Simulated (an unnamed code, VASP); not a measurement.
# Two plane-wave programs on YbSe2

Contents of INCAR:

```
PREC = Accurate ; ENCUT = 520
EDIFF = 1E-6 ; ISMEAR = 0
SIGMA = 0.05 ; LREAL = F
LASPH = T ; NELM = 150
ALGO = Normal ; ISIF = 2
LWAVE = F ; LCHARG = F
ISPIN = 2 ; MAGMOM = 0.05 0 0
LORBIT = 11 ; LMAXMIX = 6
GGA = PS ; NBANDS = 29
```

File KPOINTS:

```
regular mesh
0
Gamma
  8 8 8
```

Contents of POSCAR:

```
YbSe2
1.0
    2.4079800550      1.3902479330      3.9325804517
   -2.4079800550      1.3902479330      3.9325804517
    0.0000000000     -2.7804958660      3.9325804517
Yb Se
1 2
Direct
    0.0000000000      0.0000000000      0.0000000000
    0.2500092680      0.2500092680      0.2500092680
    0.7499907320      0.7499907320      0.7499907320
```

Input for the unnamed code:

```yaml
crystal:
  lattice:
    - [2.407980055, 1.390247933, 3.9325804517]
    - [-2.407980055, 1.390247933, 3.9325804517]
    - [0.0, -2.780495866, 3.9325804517]
  atoms:
    - { symbol: Yb, position: [0.0, 0.0, 0.0], spin: 0.05 }
    - { symbol: Se, position: [0.250009268, 0.250009268, 0.250009268] }
    - { symbol: Se, position: [0.749990732, 0.749990732, 0.749990732] }
basis:
  ecutwfc: 420
  ecutrho_ratio: 4
kpoints:
  mp_grid: { grid: [8, 8, 8] }
hamiltonian:
  xc: pbesol
scf:
  occupations: { method: gaussian, width: 0.05 }
  lower_state_search: "off"
output:
  forces: true
  stress: true
  eigenvalues: true
  populations: true
  hubbard: { sites: [{ species: Yb, l: f }] }
magnetization:
  spin_polarized: true
checkpoint:
  read: start.run
  write: ck
  compress: false
  write_wavefunctions: false
  write_every: 100000
```

Alike in both runs: task single point; functional PBEsol; k mesh 8 × 8 × 8; occupations gaussian, width 0.05 eV; collinear spin.

|  | VASP | unnamed code |
| --- | --- | --- |
| version | VASP 6.6.1 | unnamed code |
| potentials or method | VASP PAW PBE potentials, release 64 (Yb, Se) | scalar-relativistic, plane waves, PAW |
| plane-wave cutoff (eV) | 520 | 420 |
| valence electrons in the cell | 36 | 56 |

|  | VASP | unnamed code | unnamed code less VASP |
| --- | --- | --- | --- |
| gap on the k mesh at the Fermi level (eV) | none | none | - |
| pressure (GPa) | -3.1 | -3.0 | +0.11 |
| net moment per atom (μB) | 0.00 | 0.00 | 0.000 |

VASP's potentials were made for PBE, not for PBEsol. A gap of «none» marks a metal or a gap that the smearing closes. VASP's potentials hold 36 valence electrons a cell and the unnamed code's 56, so a difference there can come from the potentials and not from the codes. The unnamed code's warnings: seeded moment not kept.

Neither program's run includes spin-orbit coupling.

How long it took:

|  | unnamed code | VASP |
| --- | --- | --- |
| wall time | 21 s | not given |
| run on | 2 threads | 1 core |
| processor | Arm Neoverse V1 | Intel Xeon 8481C |
| launch command | `dft run input.yaml --threads 2 --pin off --max-ram 2662MiB --backend cpu --events-out ev --progress --plain --runs-dir out` | `mpirun -np 1 vasp_std > vasp.out` |

Each time is that of a single run on a host shared with other jobs, which can slow it. A time includes anything else that the run computed. The unnamed code was a development build. These times show the scale of the cost.
